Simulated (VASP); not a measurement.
Here is a VASP 6.6.1 calculation.

The input INCAR:

```
  PREC = Accurate
  ENCUT = 500
  EDIFF = 1E-6
  ISMEAR = -1
  SIGMA = 0.01
  LREAL = False
  LASPH = True
  NELM = 120
  ALGO = Normal
  ISIF = 2
  LWAVE = False
  LCHARG = False
  GGA = PS
  NBANDS = 30
  GGA_COMPAT = False
```

File KPOINTS:

```
regular mesh
0
Gamma
  3 3 3
```

Contents of POSCAR:

```
In3Sb
1.0
    4.7387980294      0.0000000000      0.0000000000
    0.0000000000      4.7387980294      0.0000000000
    0.0000000000      0.0000000000      4.7387980294
Sb In
1 3
Direct
    0.0000000000      0.0000000000      0.0000000000
    0.0000000000      0.5000000000      0.5000000000
    0.5000000000      0.0000000000      0.5000000000
    0.5000000000      0.5000000000      0.0000000000
```

Potentials or basis: VASP PAW PBE potentials, release 64 (Sb, In_d).

The run is started by

```bash
$ cat potpaw_PBE.64/Sb/POTCAR potpaw_PBE.64/In_d/POTCAR > POTCAR
$ mpirun -np 1 vasp_std > vasp.out
```

Predict the band gap on the k mesh.

zero (bands 22 and 23 overlap by 0.66 eV).

Predict the pressure.

0.0 GPa.

Caveat: the k points lie up to 0.44 Å⁻¹ apart, too coarse for converged energies and pressures of a metal; semilocal functionals underestimate gaps, and a narrow one can read as zero; the PAW data sets were made with another functional, which shifts forces and pressure a little; spin-orbit coupling is left out, which moves the levels of the heavy elements.

Run time: the PBEsol single point behind this (4 atoms in its input) took 14 s on one MPI rank of Intel Xeon 8481C. The host was shared with other jobs.
